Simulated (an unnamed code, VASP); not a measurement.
**Zn: VASP beside the unnamed code**

```
Zn
1.0
     2.54208    0.00000    0.00000
     0.00000    2.54208    0.00000
     0.00000    0.00000    2.54208
Zn
1
Direct
  0.00000 0.00000 0.00000
```

Alike in both runs: task relaxation of cell and atoms; functional LDA; k mesh 12 × 12 × 12; occupations fermi-dirac, width 0.1 eV; no spin polarisation.

|  | VASP | unnamed code |
| --- | --- | --- |
| version | VASP 6.6.1 | unnamed code |
| potentials or method | VASP PAW LDA potentials, release 64 (Zn), cutoff 500 eV | plane waves (420 eV) with PAW, scalar-relativistic |
| valence electrons in the cell | 12 | 12 |

|  | VASP | unnamed code | unnamed code less VASP |
| --- | --- | --- | --- |
| relaxed volume (Å³/atom) | 16.16 | 16.05 | -0.105 |
| relaxed cell length with the largest relative difference (Å) | 2.528 | 2.523 | -0.0055 |

LDA's correlation is that of Perdew and Zunger in VASP and of Perdew and Wang (1992) in the unnamed code.

Cost of the runs:

- unnamed code: 2.6 s of wall time on 2 threads of an Intel Xeon Platinum 8375C (Ice Lake).

Each time is that of a single run on a host shared with other jobs, which can slow it. The unnamed code's time covers its whole relaxation, of 4 steps. The unnamed code was a development build. These times show the scale of the cost.
